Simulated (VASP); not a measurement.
# MoC4 (Pm-3m) in VASP: notebook

Runs on MoC4. Level: PBE. Tasks: single point.

Program: VASP 6.6.1. These are calculated values, not measurements. Logs are shortened: lines on timing, memory, paths and dates and some standing lists are left out, and cuts for length are marked.

### Step 1. The cell of the first run

The structure is cubic, space group Pm-3m (No. 221). The conventional cell has a = 4.068 Å, b = 4.068 Å, c = 4.068 Å, α = 90.00°, β = 90.00°, γ = 90.00°. Within 2.7 Å of Mo (site symmetry m-3m) lie 6 C at 2.03 Å. C (site symmetry 4/mmm) has 2 Mo at 2.03 Å within 2.7 Å. Within 3.8 Å of C (site symmetry m-3m) lie 12 C at 2.88 Å and 8 Mo at 3.52 Å.

The cell was generated, and may not be a known phase.

### Step 2. Single point, PBE

Contents of INCAR:

```
SYSTEM = MoC4
  PREC = Accurate
  ENCUT = 600
  EDIFF = 1E-6
  ISMEAR = 0
  SIGMA = 0.1
  LREAL = .FALSE.
  LASPH = .TRUE.
  NELM = 120
  ALGO = Normal
  ISIF = 2
  LWAVE = .FALSE.
  LCHARG = .FALSE.
  GGA = PE
  NBANDS = 23
  GGA_COMPAT = .FALSE.
```

Contents of KPOINTS:

```
Automatic mesh
0
G
  4 4 4
  0 0 0
```

Contents of POSCAR:

```
MoC4
1.0
    4.0679798360      0.0000000000      0.0000000000
    0.0000000000      4.0679798360      0.0000000000
    0.0000000000      0.0000000000      4.0679798360
Mo C
1 4
Direct
    0.0000000000      0.0000000000      0.0000000000
    0.5000000000      0.0000000000      0.0000000000
    0.0000000000      0.5000000000      0.0000000000
    0.0000000000      0.0000000000      0.5000000000
    0.5000000000      0.5000000000      0.5000000000
```

Potentials or basis: VASP PAW PBE potentials, release 64 (Mo_sv, C).

On the command line:

```
$ cat potpaw_PBE.64/Mo_sv/POTCAR potpaw_PBE.64/C/POTCAR > POTCAR
$ mpirun -np 1 vasp_std > vasp.out
```

OUTCAR:

```text
SYSTEM = MoC4
   PREC = Accurate
   ENCUT = 600
   EDIFF = 1E-6
   ISMEAR = 0
   LREAL = .FALSE.
   LASPH = .TRUE.
   NELM = 120
   ISIF = 2
   GGA = PE

 ion  position               nearest neighbor table
   1  0.000  0.000  0.000-   2 2.03   3 2.03   4 2.03   4 2.03   3 2.03   2 2.03
   2  0.500  0.000  0.000-   1 2.03   1 2.03
   3  0.000  0.500  0.000-   1 2.03   1 2.03
   4  0.000  0.000  0.500-   1 2.03   1 2.03
   5  0.500  0.500  0.500-

  LATTYP: Found a simple cubic cell.
 ALAT       =     4.0679798360

  Lattice vectors:

 A1 = (   4.0679798360,   0.0000000000,   0.0000000000)
 A2 = (   0.0000000000,   4.0679798360,   0.0000000000)
 A3 = (   0.0000000000,   0.0000000000,   4.0679798360)

Analysis of symmetry for initial positions (statically):
=====================================================================
 Subroutine PRICEL returns:
 Original cell was already a primitive cell.

 Routine SETGRP: Setting up the symmetry group for a
 simple cubic supercell.

 Subroutine GETGRP returns: Found 48 space group operations
 (whereof 48 operations were pure point group operations)
 out of a pool of 48 trial point group operations.

The static configuration has the point symmetry O_h .

Analysis of symmetry for dynamics (positions and initial velocities):
=====================================================================
 Subroutine PRICEL returns:
 Original cell was already a primitive cell.

 Routine SETGRP: Setting up the symmetry group for a
 simple cubic supercell.

 Subroutine GETGRP returns: Found 48 space group operations
 (whereof 48 operations were pure point group operations)
 out of a pool of 48 trial point group operations.

The dynamic configuration has the point symmetry O_h .

 Subroutine INISYM returns: Found 48 space group operations
 (whereof 48 operations are pure point group operations),
 and found     1 'primitive' translations

----------------------------------------------------------------------------------------

                                     Primitive cell

  volume of cell :      67.3188

  direct lattice vectors                    reciprocal lattice vectors
     4.067979836  0.000000000  0.000000000     0.245822261  0.000000000  0.000000000
     0.000000000  4.067979836  0.000000000     0.000000000  0.245822261  0.000000000
     0.000000000  0.000000000  4.067979836     0.000000000  0.000000000  0.245822261

  length of vectors
     4.067979836  4.067979836  4.067979836     0.245822261  0.245822261  0.245822261
[... 73 lines left out ...]
   LREAL  =      F    real-space projection
   EDIFFG = 0.1E-04   stopping-criterion for IOM
   NSW    =      0    number of steps for IOM
   IBRION =     -1    ionic relax: 0-MD 1-quasi-New 2-CG
   NFREE  =      0    steps in history (QN), initial steepest desc. (CG)
   ISIF   =      2    stress and relaxation
   ISYM   =      2    0-nonsym 1-usesym 2-fastsym
   POTIM  = 0.5000    time-step for ionic-motion
   TEBEG  =    0.0;   TEEND  =   0.0 temperature during run
   PSTRESS=    0.0 pullay stress
   NELECT =      30.0000    total number of electrons
   NUPDOWN=      -1.0000    fix difference up-down
   EMIN   =  10.00;   EMAX   =-10.00  energy-range for DOS
   EFERMI =   0.00;   METHOD = LEGACY
   ISMEAR =     0;   SIGMA  =   0.10  broadening in eV -4-tet -1-fermi 0-gaus
   EFERMI_NEDOS =   21; number of points for ismear=-14 and -15
   IALGO  =     38    algorithm
   IMIX   =      4    mixing-type and parameters
     AMIX     =   0.40;   BMIX     =  1.00
     AMIX_MAG =   1.60;   BMIX_MAG =  1.00
  volume/ion in A,a.u.               =      13.46        90.86
  Fermi-wavevector in a.u.,A,eV,Ry     =   1.250460  2.363027 21.274751  1.563650
  Thomas-Fermi vector in A             =   2.384453
   LORBIT       =      0    0 simple, 1 ext, 2 COOP (PROOUT), +10 PAW based schemes
   GGA     = PE    functional components
   LHFCALC =     F    Hartree Fock is set to
   AEXX    =    0.0000 exact exchange contribution
   IVDW    =     0    specifies the selected vdW correction
   LEPSILON=     F    determine dielectric tensor
   LRPA    =     F    only Hartree local field effects (RPA)
 non-spin polarized calculation
 Gauss-broadening in eV      SIGMA  =   0.10
  energy-cutoff  :      600.00
  volume of cell :       67.32
 maximum number of plane-waves:      2301
   NGX = 17   NGY = 17   NGZ = 17

 number of electron      30.0000001 magnetization

 Free energy of the ion-electron system (eV)
  ---------------------------------------------------
  ext. energy  EPLUGINS =         0.00000000
  ---------------------------------------------------
  free energy    TOTEN  =       -31.31028036 eV

  energy without entropy =      -31.26740039  energy(sigma->0) =      -31.28884037

 E-fermi :   3.9812     XC(G=0): -10.4904

 val. band max:        3.9614466665   @ k =   0.5000   0.0000   0.0000
 cond. band min:       4.0469633910   @ k =   0.5000   0.0000   0.0000
 fundamental gap:      0.0855167245
 Fermi energy:         3.9811890586

 k-point     1 :       0.0000    0.0000    0.0000
  band No.  band energies     occupation
      1     -56.7302      2.00000
      2     -30.9432      2.00000
      3     -30.9432      2.00000
      4     -30.9432      2.00000
      5      -8.2629      2.00000
      6      -5.7346      2.00000
[... 249 lines left out ...]
     22       9.1487      0.00000
     23       9.1487      0.00000

------------------------ aborting loop because EDIFF is reached ----------------------------------------

  FORCE on cell =-STRESS in cart. coord.  units (eV):
  Direction    XX          YY          ZZ          XY          YZ          ZX
  --------------------------------------------------------------------------------------
  -------------------------------------------------------------------------------------
  Total       -0.1401506     -0.1401506     -0.1401506      0.0000000      0.0000000      0.0000000
  in kB       -3.3355634     -3.3355634     -3.3355634      0.0000000      0.0000000      0.0000000
  external PRESSURE =      -3.3355634 kB  Pullay stress =       0.0000000 kB

 VOLUME and BASIS-vectors are now :
 -----------------------------------------------------------------------------
  energy-cutoff  :      600.00
  volume of cell :       67.32
      direct lattice vectors                 reciprocal lattice vectors
     4.067979836  0.000000000  0.000000000     0.245822261  0.000000000  0.000000000
     0.000000000  4.067979836  0.000000000     0.000000000  0.245822261  0.000000000
     0.000000000  0.000000000  4.067979836     0.000000000  0.000000000  0.245822261

 POSITION                                       TOTAL-FORCE (eV/Angst)
 -----------------------------------------------------------------------------------
      0.00000      0.00000      0.00000         0.000000      0.000000      0.000000
      2.03399      0.00000      0.00000         0.000000      0.000000      0.000000
      0.00000      2.03399      0.00000         0.000000      0.000000      0.000000
      0.00000      0.00000      2.03399         0.000000      0.000000      0.000000
      2.03399      2.03399      2.03399         0.000000      0.000000      0.000000
 -----------------------------------------------------------------------------------
    total drift:                                0.000000      0.000000     -0.000000

  FREE ENERGIE OF THE ION-ELECTRON SYSTEM (eV)
  ---------------------------------------------------
  free  energy   TOTEN  =       -31.3102803607 eV

  energy  without entropy=      -31.2674003889  energy(sigma->0) =      -31.28884037
```

Run time: 23 s. Hardware: 1 thread of Intel Xeon (Emerald Rapids), shared host; peak memory 0.18 GiB.

Results:

```
Free energy            : -31.3103 eV
Pressure               : -0.3 GPa
Band gap on the k mesh : zero (bands 15 and 16 overlap by 0.98 eV)
```

Levels at points of the mesh, in eV from the Fermi level:
```tsv
k point	band 11	band 12	band 13	band 14	band 15	band 16	band 17	band 18	band 19	band 20
(0.00, 0.00, 0.00)	-2.84	-0.08	-0.08	-0.08	0.61	0.61	0.61	0.66	0.66	0.66
(0.50, 0.00, 0.00)	-3.13	-1.26	-1.26	-0.13	-0.02	0.07	0.13	0.57	0.57	1.36
(0.50, 0.50, 0.00)	-3.71	-2.63	-2.63	-1.71	-1.71	-0.25	-0.02	2.05	2.05	2.35
(0.50, 0.50, 0.50)	-5.17	-4.78	-4.78	-4.30	0.73	0.73	0.73	2.39	2.39	2.39
```

Caveat: the k points lie up to 0.39 Å⁻¹ apart, too coarse for converged energies and pressures of a metal.

### Step 3. Single point, PBE

This run uses another cell than the first one, of 16.01 Å³/atom.

INCAR is that of step 2.

KPOINTS is that of step 2.

Edit POSCAR of step 2 so:

```diff
@@ -2,5 +2,5 @@
 1.0
-    4.0679798360      0.0000000000      0.0000000000
-    0.0000000000      4.0679798360      0.0000000000
-    0.0000000000      0.0000000000      4.0679798360
+    4.3094634000      0.0000000000      0.0000000000
+    0.0000000000      4.3094634000      0.0000000000
+    0.0000000000      0.0000000000      4.3094634000
 Mo C
```

Potentials or basis: VASP PAW PBE potentials, release 64 (Mo_sv, C).

On the command line:

```
$ cat potpaw_PBE.64/Mo_sv/POTCAR potpaw_PBE.64/C/POTCAR > POTCAR
$ mpirun -np 1 vasp_std > vasp.out
```

Wall time 24 s (1 thread of Intel Xeon 8481C, shared host); peak memory 0.21 GiB.

It converged, with:

```
Free energy            : -30.5210 eV
Pressure               : -17.7 GPa
Band gap on the k mesh : zero (bands 15 and 16 overlap by 0.86 eV)
```

Levels at points of the mesh, in eV from the Fermi level:
```csv
k point,band 10,band 11,band 12,band 13,band 14,band 15,band 16,band 17,band 18,band 19
"(0.00, 0.00, 0.00)",-2.36,-2.36,0.00,0.00,0.00,0.44,0.44,0.44,0.72,0.72
"(0.50, 0.00, 0.00)",-2.44,-2.44,-1.15,-1.15,0.04,0.04,0.09,0.18,0.49,0.49
"(0.50, 0.50, 0.00)",-4.00,-3.13,-2.04,-2.04,-1.37,-1.37,-0.26,-0.10,1.75,1.75
"(0.50, 0.50, 0.50)",-4.13,-4.13,-4.00,-4.00,-3.97,0.60,0.60,0.60,2.12,2.12
```

Caveat: the k points lie up to 0.36 Å⁻¹ apart, too coarse for converged energies and pressures of a metal.

The gap in the log of VASP goes by the Fermi energy; the results here count the filled bands.